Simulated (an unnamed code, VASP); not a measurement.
## SiS2 in VASP and in the unnamed code

```
CELL_PARAMETERS angstrom
-2.76797 4.88104 2.77145
2.76797 -4.88104 2.77145
2.76797 4.88104 -2.77145
ATOMIC_POSITIONS crystal
Si 0.75000 0.75000 0.00000
Si 0.25000 0.25000 0.00000
S 0.88268 0.78935 0.67203
S 0.11732 0.21065 0.32797
S 0.38268 0.71065 0.09334
S 0.61732 0.28935 0.90666
```

Alike in both runs: task single point; functional PBE-based screened hybrid with a share of 0.35 of exact exchange and HFSCREEN = 0.20787; k mesh 4 × 4 × 4; occupations gaussian, width 0.05 eV; no spin polarisation.

```csv
,VASP,unnamed code
version,VASP 6.6.1,unnamed code
potentials or method,"VASP PAW PBE potentials, release 64 (Si, S)","scalar-relativistic, plane waves, PAW"
plane-wave cutoff (eV),400,420
valence electrons in the cell,32,32
```

|  | VASP | unnamed code | unnamed code less VASP |
| --- | --- | --- | --- |
| gap on the k mesh at the Fermi level (eV) | 4.36 | 4.37 | +0.008 |
| least direct gap on the mesh (eV) | 4.67 | 4.68 | +0.009 |
| pressure (GPa) | -1.5 | -1.1 | +0.44 |
| traceless stress, the component that is largest in VASP (GPa) | -0.31 | -0.22 | +0.088 |
| rms of the force components (eV/Å) | 0.335 | 0.290 | -0.0445 |

VASP's potentials were made for PBE, not for PBE-based screened hybrid. Atom by atom the forces differ by 0.045 eV/Å (rms over components). The unnamed code's warnings: stress exchange threshold loose, stress scf threshold loose.

How long it took:

- unnamed code: 39 s of wall time on 4 threads of an Arm Neoverse V1, started by `dft run input.yaml --threads 4 --pin off --max-ram 8192MiB --backend cpu --events-out ev --progress --plain --runs-dir out`.

Each time is that of a single run on a shared host, so it is rough. A time includes anything else that the run computed. The unnamed code was a development build. These times show the scale of the cost.
